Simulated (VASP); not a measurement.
# BAs (Imm2) in VASP: notebook

Runs on BAs. Level: r2SCAN. Tasks: single point.

All numbers are computed with VASP 6.6.1; they aren't measurements. Logs are shortened: lines on timing, memory, paths and dates and some standing lists are left out, and cuts for length are marked.

### Step 1. The cell of the first run

Symmetry: Imm2, No. 44, orthorhombic system. The conventional cell has a = 3.378 Å, b = 3.378 Å, c = 4.777 Å, α = 90.00°, β = 90.00°, γ = 90.00°. B (site symmetry mm2) has 4 As at 1.96 to 2.19 Å within 2.6 Å. Within 2.6 Å of As (site symmetry mm2) lie 4 B at 1.96 to 2.19 Å.

### Step 2. Single point, r2SCAN

Contents of POSCAR:

```
BAs
1.0
    0.0000000000      2.3885000000      2.3885000000
    2.3885000000      0.0000000000      2.3885000000
    2.3885000000      2.3885000000      0.0000000000
B As
1 1
Direct
    0.0000000000      0.0000000000      0.0000000000
    0.2081327193      0.2918672807      0.2081327193
```

Contents of INCAR.step1:

```
SYSTEM = BAs
ALGO     = Normal         ! electronic algorithm
EDIFF    = 1E-5           ! SCF threshold, eV
ENCUT    = 550            ! plane-wave cutoff, eV
GGA      = PE             ! functional
GGA_COMPAT= .False.      
ISMEAR   = -1             ! smearing method
LASPH    = .True.         ! aspherical terms in the spheres
LCHARG   = .False.        ! write CHGCAR
LREAL    = .False.        ! projectors in reciprocal space
LWAVE    = .True.         ! write WAVECAR
NBANDS   = 11             ! bands
NELM     = 120            ! most SCF steps
PREC     = Accurate       ! precision mode
SIGMA    = 0.05           ! smearing width, eV
```

Contents of INCAR.step2:

```
SYSTEM = BAs
ALGO     = Normal         ! electronic algorithm
EDIFF    = 1E-6           ! SCF threshold, eV
ENCUT    = 550            ! plane-wave cutoff, eV
GGA_COMPAT= .False.      
ISIF     = 2              ! what is computed and relaxed
ISMEAR   = -1             ! smearing method
ISTART   = 1            
LASPH    = .True.         ! aspherical terms in the spheres
LCHARG   = .True.         ! write CHGCAR
LELF     = .True.         ! ELF
LMIXTAU  = .True.       
LREAL    = .False.        ! projectors in reciprocal space
LVHAR    = .True.       
LWAVE    = .False.        ! write WAVECAR
METAGGA  = R2SCAN         ! meta-GGA
NBANDS   = 11             ! bands
NELM     = 120            ! most SCF steps
PREC     = Accurate       ! precision mode
SIGMA    = 0.05           ! smearing width, eV
```

Contents of KPOINTS:

```
k-points
0
Gamma
  6 6 6
  0 0 0
```

Potentials or basis: VASP PAW PBE potentials, release 64 (B, As).

Command:

```sh
$ cat potpaw_PBE.64/B/POTCAR potpaw_PBE.64/As/POTCAR > POTCAR
$ cp INCAR.step1 INCAR
$ mpirun -np 1 vasp_std > vasp.out
$ cp INCAR.step2 INCAR
$ mpirun -np 1 vasp_std > vasp.out
```

OUTCAR:

```text
SYSTEM = BAs
   EDIFF = 1E-6
   ENCUT = 550
   ISIF = 2
   ISMEAR = -1
   ISTART = 1
   LASPH = .True.
   LREAL = .False.
   METAGGA = R2SCAN
   NELM = 120
   PREC = Accurate

 ion  position               nearest neighbor table
   1  0.000  0.000  0.000-   2 1.96   2 1.96   2 2.19   2 2.19
   2  0.208  0.292  0.208-   1 1.96   1 1.96   1 2.19   1 2.19

  LATTYP: Found a face centered cubic cell.
 ALAT       =     4.7770000000

  Lattice vectors:

 A1 = (   0.0000000000,   2.3885000000,   2.3885000000)
 A2 = (   2.3885000000,   0.0000000000,   2.3885000000)
 A3 = (   2.3885000000,   2.3885000000,   0.0000000000)

Analysis of symmetry for initial positions (statically):
=====================================================================
 Subroutine PRICEL returns:
 Original cell was already a primitive cell.

 Routine SETGRP: Setting up the symmetry group for a
 face centered cubic supercell.

 Subroutine GETGRP returns: Found  4 space group operations
 (whereof  4 operations were pure point group operations)
 out of a pool of 48 trial point group operations.

The static configuration has the point symmetry C_2v.

Analysis of symmetry for dynamics (positions and initial velocities):
=====================================================================
 Subroutine PRICEL returns:
 Original cell was already a primitive cell.

 Routine SETGRP: Setting up the symmetry group for a
 face centered cubic supercell.

 Subroutine GETGRP returns: Found  4 space group operations
 (whereof  4 operations were pure point group operations)
 out of a pool of 48 trial point group operations.

The dynamic configuration has the point symmetry C_2v.

 Subroutine INISYM returns: Found  4 space group operations
 (whereof  4 operations are pure point group operations),
 and found     1 'primitive' translations

----------------------------------------------------------------------------------------

                                     Primitive cell

  volume of cell :      27.2525

  direct lattice vectors                    reciprocal lattice vectors
     0.000000000  2.388500000  2.388500000    -0.209336404  0.209336404  0.209336404
     2.388500000  0.000000000  2.388500000     0.209336404 -0.209336404  0.209336404
     2.388500000  2.388500000  0.000000000     0.209336404  0.209336404 -0.209336404

  length of vectors
     3.377849094  3.377849094  3.377849094     0.362581287  0.362581287  0.362581287

  position of ions in fractional coordinates (direct lattice)
     0.000000000  0.000000000  0.000000000
     0.208132719  0.291867281  0.208132719

  ion indices of the primitive-cell ions
   primitive index   ion index
                 1           1
[... 85 lines left out ...]
   NUPDOWN=      -1.0000    fix difference up-down
   EMIN   =  10.00;   EMAX   =-10.00  energy-range for DOS
   EFERMI =   0.00;   METHOD = LEGACY
   ISMEAR =    -1;   SIGMA  =   0.05  broadening in eV -4-tet -1-fermi 0-gaus
   EFERMI_NEDOS =   21; number of points for ismear=-14 and -15
   IALGO  =     38    algorithm
   IMIX   =      4    mixing-type and parameters
     AMIX     =   0.40;   BMIX     =  1.00
     AMIX_MAG =   1.60;   BMIX_MAG =  1.00
  volume/ion in A,a.u.               =      13.63        91.95
  Fermi-wavevector in a.u.,A,eV,Ry     =   1.088018  2.056057 16.106360  1.183784
  Thomas-Fermi vector in A             =   2.224191
   LORBIT       =      0    0 simple, 1 ext, 2 COOP (PROOUT), +10 PAW based schemes
   METAGGA = R2SCAN    functional components
   LHFCALC =     F    Hartree Fock is set to
   AEXX    =    0.0000 exact exchange contribution
   IVDW    =     0    specifies the selected vdW correction
   LEPSILON=     F    determine dielectric tensor
   LRPA    =     F    only Hartree local field effects (RPA)
 non-spin polarized calculation
  energy-cutoff  :      550.00
  volume of cell :       27.25
 maximum number of plane-waves:       821
 NGX is ok and might be reduce to    28
   NGX = 13   NGY = 13   NGZ = 13

 number of electron       8.0000000 magnetization

 Free energy of the ion-electron system (eV)
  ---------------------------------------------------
  ext. energy  EPLUGINS =         0.00000000
  ---------------------------------------------------
  free energy    TOTEN  =       -21.90398853 eV

  energy without entropy =      -21.90350377  energy(sigma->0) =      -21.90374615

 E-fermi :   7.1145     XC(G=0): -11.1373

 val. band max:        7.0220246830   @ k =   0.5000   0.0000   0.5000
 cond. band min:       7.2691560818   @ k =   0.3333   0.0000   0.3333
 fundamental gap:      0.2471313988
 Fermi energy:         7.1144678565

 k-point     1 :       0.0000    0.0000    0.0000
  band No.  band energies     occupation
      1     -10.1804      2.00000
      2       4.5389      2.00000
      3       6.2174      2.00000
      4       7.4932      0.00103
      5       8.3770      0.00000
      6       9.2441      0.00000
      7      10.6369      0.00000
      8      11.1252      0.00000
      9      16.3020      0.00000
     10      19.4261      0.00000
     11      19.5160      0.00000
[... 309 lines left out ...]
 k-point    24 :      -0.1667   -0.3333   -0.1667
  band No.  band energies     occupation
      1      -8.9075      2.00000
      2       0.3030      2.00000
      3       2.7541      2.00000
      4       6.1262      2.00000
      5       9.7758      0.00000
      6      10.4641      0.00000
      7      12.6366      0.00000
      8      13.6853      0.00000
      9      16.3791      0.00000
     10      18.3935      0.00000
     11      19.7710      0.00000

 [... further k-points ...]

------------------------ aborting loop because EDIFF is reached ----------------------------------------

  FORCE on cell =-STRESS in cart. coord.  units (eV):
  Direction    XX          YY          ZZ          XY          YZ          ZX
  --------------------------------------------------------------------------------------
  -------------------------------------------------------------------------------------
  Total        0.8134451      0.1876668      0.8134451      0.0000000      0.0000000      1.4993872
  in kB       47.8225929     11.0329685     47.8225929      0.0000000      0.0000000     88.1492575
  external PRESSURE =      35.5593848 kB  Pullay stress =       0.0000000 kB

 VOLUME and BASIS-vectors are now :
 -----------------------------------------------------------------------------
  energy-cutoff  :      550.00
  volume of cell :       27.25
      direct lattice vectors                 reciprocal lattice vectors
     0.000000000  2.388500000  2.388500000    -0.209336404  0.209336404  0.209336404
     2.388500000  0.000000000  2.388500000     0.209336404 -0.209336404  0.209336404
     2.388500000  2.388500000  0.000000000     0.209336404  0.209336404 -0.209336404

 POSITION                                       TOTAL-FORCE (eV/Angst)
 -----------------------------------------------------------------------------------
      0.00000      0.00000      0.00000         0.000000     -3.213338      0.000000
      1.19425      0.99425      1.19425        -0.000000      3.213338     -0.000000
 -----------------------------------------------------------------------------------
    total drift:                               -0.000000      0.000035     -0.000000

  FREE ENERGIE OF THE ION-ELECTRON SYSTEM (eV)
  ---------------------------------------------------
  free  energy   TOTEN  =       -21.9039885318 eV

  energy  without entropy=      -21.9035037708  energy(sigma->0) =      -21.90374615
```

OUTCAR.step1:

```text
SYSTEM = BAs
   EDIFF = 1E-5
   ENCUT = 550
   GGA = PE
   ISMEAR = -1
   LASPH = .True.
   LREAL = .False.
[... 556 lines left out ...]
      0.00000      0.00000      0.00000         0.000000     -3.145872      0.000000
      1.19425      0.99425      1.19425        -0.000000      3.145872     -0.000000
 -----------------------------------------------------------------------------------
    total drift:                               -0.000000      0.000338     -0.000000

  FREE ENERGIE OF THE ION-ELECTRON SYSTEM (eV)
  ---------------------------------------------------
  free  energy   TOTEN  =       -11.0624300004 eV

  energy  without entropy=      -11.0619274191  energy(sigma->0) =      -11.06217871
```

OSZICAR.step1:

```text
N       E                     dE             d eps       ncg     rms          rms(c)
DAV:   1     0.141676189939E+02    0.14168E+02   -0.37541E+03  1012   0.663E+02
DAV:   2    -0.109339575423E+02   -0.25102E+02   -0.23794E+02  1347   0.109E+02
DAV:   3    -0.117179290702E+02   -0.78397E+00   -0.78062E+00  1249   0.178E+01
DAV:   4    -0.117204085396E+02   -0.24795E-02   -0.24789E-02  1134   0.110E+00
DAV:   5    -0.117204125595E+02   -0.40199E-05   -0.40201E-05  1215   0.474E-02    0.505E+00
DAV:   6    -0.111271598754E+02    0.59325E+00   -0.17325E+00  1078   0.529E+00    0.243E+00
DAV:   7    -0.110696603215E+02    0.57500E-01   -0.17573E-01  1203   0.212E+00    0.103E+00
DAV:   8    -0.110619571364E+02    0.77032E-02   -0.21652E-02  1120   0.820E-01    0.106E-01
DAV:   9    -0.110622674845E+02   -0.31035E-03   -0.73128E-04  1183   0.161E-01    0.617E-02
DAV:  10    -0.110624261917E+02   -0.15871E-03   -0.20982E-04  1088   0.894E-02    0.145E-02
DAV:  11    -0.110624300004E+02   -0.38087E-05   -0.49557E-06  1063   0.148E-02
   1 F= -.11062430E+02 E0= -.11062179E+02  d E =-.502581E-03
```

It took 52 s on 1 thread of Intel Xeon Platinum 8375C at 2.90GHz (Ice Lake), shared host; peak memory 0.16 GiB.

What came out:

| Quantity | Value |
| --- | --- |
| Free energy | -21.9040 eV |
| Pressure | 3.6 GPa |
| Largest force | 3.213 eV/Å |
| Band gap on the k mesh | zero (bands 4 and 5 overlap by 0.47 eV) |

Forces on the atoms (eV/Å):
```
B    0.000 -3.213  0.000
As   0.000  3.213  0.000
```

Caveat: the k points lie up to 0.38 Å⁻¹ apart; semilocal functionals underestimate gaps, and a narrow one can read as zero; the PAW data sets were made with another functional, which shifts forces and pressure a little.

### Step 3. Single point, r2SCAN

POSCAR: that of step 2 with these lines changed.

```diff
@@ -9,2 +9,2 @@
     0.0000000000      0.0000000000      0.0000000000
-    0.2081327193      0.2918672807      0.2081327193
+    0.2918672807      0.2081327193      0.2918672807
```

Contents of INCAR.step1:

```
PREC = Accurate ; ENCUT = 550
ISMEAR = -1 ; SIGMA = 0.05
LREAL = F ; LASPH = T
NELM = 120 ; NBANDS = 11
GGA = PE ; ALGO = Normal
EDIFF = 1E-5 ; LWAVE = T
LCHARG = F ; GGA_COMPAT = F
```

Contents of INCAR.step2:

```
PREC = Accurate ; ENCUT = 550
EDIFF = 1E-6 ; ISMEAR = -1
SIGMA = 0.05 ; LREAL = F
LASPH = T ; NELM = 120
ALGO = Normal ; ISIF = 2
LWAVE = F ; LCHARG = F
METAGGA = R2SCAN ; LMIXTAU = T
NBANDS = 11 ; ISTART = 1
GGA_COMPAT = F
```

Contents of KPOINTS:

```
regular mesh
0
Gamma
  6 6 6
```

Potentials or basis: VASP PAW PBE potentials, release 64 (B, As).

Command:

```sh
$ cat potpaw_PBE.64/B/POTCAR potpaw_PBE.64/As/POTCAR > POTCAR
$ cp INCAR.step1 INCAR
$ mpirun -np 1 vasp_std > vasp.out
$ cp INCAR.step2 INCAR
$ mpirun -np 1 vasp_std > vasp.out
```

It took 52 s on 1 thread of Intel Xeon Platinum 8375C at 2.90GHz (Ice Lake), shared host; peak memory 0.17 GiB.

Results (log left out):

| Item | Value |
| --- | --- |
| Free energy | -21.9040 eV |
| Pressure | 3.6 GPa |
| Largest force | 3.213 eV/Å |
| Band gap on the k mesh | zero (bands 4 and 5 overlap by 0.47 eV) |

Forces in eV/Å, atoms in the order of the input:
```
B    0.000  3.213  0.000
As   0.000 -3.213  0.000
```

Stress tensor (GPa, compression positive):
```
 4.78  0.00 -8.81
 0.00  1.10  0.00
-8.81  0.00  4.78
```

Levels at points of the mesh, in eV from the Fermi level:
```
           k point  band 1  band 2  band 3  band 4  band 5  band 6  band 7  band 8  band 9
(0.00, 0.00, 0.00)  -17.29   -2.58   -0.90    0.38    1.26    2.13    3.52    4.01    9.19
(0.50, 0.00, 0.00)  -14.14  -10.82   -3.55   -2.23    1.96    3.08    5.35    8.59   11.91
(0.00, 0.50, 0.00)  -14.47   -9.88   -4.00   -2.22    1.55    2.69    4.84    8.20   12.63
(0.50, 0.50, 0.00)  -12.91  -10.27   -5.30   -5.29    0.37    0.44   11.14   11.26   12.48
(0.50, 0.00, 0.50)  -12.98   -9.96   -5.95   -5.05   -0.09    1.19   10.54   11.65   12.40
```

Caveat: the k points lie up to 0.38 Å⁻¹ apart; semilocal functionals underestimate gaps, and a narrow one can read as zero; the PAW data sets were made with another functional, which shifts forces and pressure a little.

The gap in the log of VASP goes by the Fermi energy; the results here count the filled bands.